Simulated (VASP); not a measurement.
System: Sb, a slab with vacuum.

```xyz
2
Lattice="4.1052 0.0000 0.0000 -2.0526 3.5552 0.0000 0.0000 0.0000 26.8552" Properties=species:S:1:pos:R:3 pbc="T T T"
Sb    0.0000    2.3701    8.4589
Sb    2.0526    1.1851   10.0688
```

Base run:

```yaml
Program: VASP 6.6.1
Functional: PBEsol
Potentials_or_basis: VASP PAW PBE potentials, release 64 (Sb)
Cutoff: 400 eV
k_mesh: 6 × 6 × 1
Occupations: gaussian, width 0.01 eV
Spin: no spin polarisation
```

Its results: band gap on the k mesh 1.32 eV (least direct gap 1.56 eV); largest force 0.107 eV/Å.

The run is repeated on the same cell with these changes: functional from PBEsol to r2SCAN; cutoff from 400 eV to 440 eV; further incar settings from ALGO = Normal; EDIFF = 1e-06; NBANDS = 12; NELMDL = -8 to ALGO = Normal; EDIFF = 1e-06; NBANDS = 12. What comes out?

Band gap on the k mesh 1.62 eV (least direct gap 2.00 eV); largest force 0.107 eV/Å.

Caveats: the PAW data sets were made with another functional, which shifts forces and pressure a little; spin-orbit coupling is left out, which moves the levels of the heavy elements.

A k mesh can miss the band edges.

Wall-clock times with 2 atoms in the input: PBEsol single point, 31 s; r2SCAN single point, 3.1 min. They ran on one MPI rank of Intel Xeon (Emerald Rapids). Launch command: `mpirun -np 1 vasp_std > vasp.out`. Each time covers all that its run computed. The hosts were shared with other jobs.
